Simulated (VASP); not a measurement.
MnSi:

```xyz
8
Lattice="4.5480 0.0000 0.0000 0.0000 4.5480 0.0000 0.0000 0.0000 4.5480" Properties=species:S:1:pos:R:3 pbc="T T T"
Mn    0.6276    0.6276    0.6276
Mn    1.6464    3.9204    2.9016
Mn    2.9016    1.6464    3.9204
Mn    3.9204    2.9016    1.6464
Si    3.8476    3.8476    3.8476
Si    2.9744    0.7004    1.5736
Si    1.5736    2.9744    0.7004
Si    0.7004    1.5736    2.9744
```

Base run:

```yaml
Program: VASP 6.6.1
Functional: PBE
Potentials_or_basis: VASP PAW PBE potentials, release 64 (Mn_pv, Si)
Cutoff: 520 eV
k_mesh: 5 × 5 × 5
Occupations: fermi-dirac, width 0.1 eV
Spin: collinear spin, ferromagnetic start
Starting_moments: "[0.338, 0.338, 0.338, 0.336, 0.0, 0.0, 0.0, 0.0] μB"
Fixed_moment: 1.35 μB
```

Its results: pressure -6.5 GPa; net moment 1.35 μB per cell; site moments Mn +0.37; Si -0.02 μB; largest force 0.202 eV/Å.

Q: The run is repeated on the same cell with these changes: fixed moment from 1.35 μB to none; moments at the start from [0.34, 0.34, 0.34, 0.34, 0.0, 0.0, 0.0,  to [0.45, 0.45, 0.45, 0.45, 0.0, 0.0, 0.0, . What comes out?

A: Pressure -4.5 GPa; net moment 3.88 μB per cell; site moments Mn +1.03; Si -0.05 μB; largest force 0.219 eV/Å.

Caveats: the cell stands under tension; the total moment is fixed, so each spin has its own Fermi level and the state may be an excited one (at least some runs).

Run times: of two timed runs behind this (PBE single point; inputs of 8 atoms), the shorter took 61 s of wall time and the longer 1.8 min, on one MPI rank of Intel Xeon 6975P-C (Granite Rapids). Launch command: `mpirun -np 1 vasp_std > vasp.out`. The hosts were shared, so the times are rough.
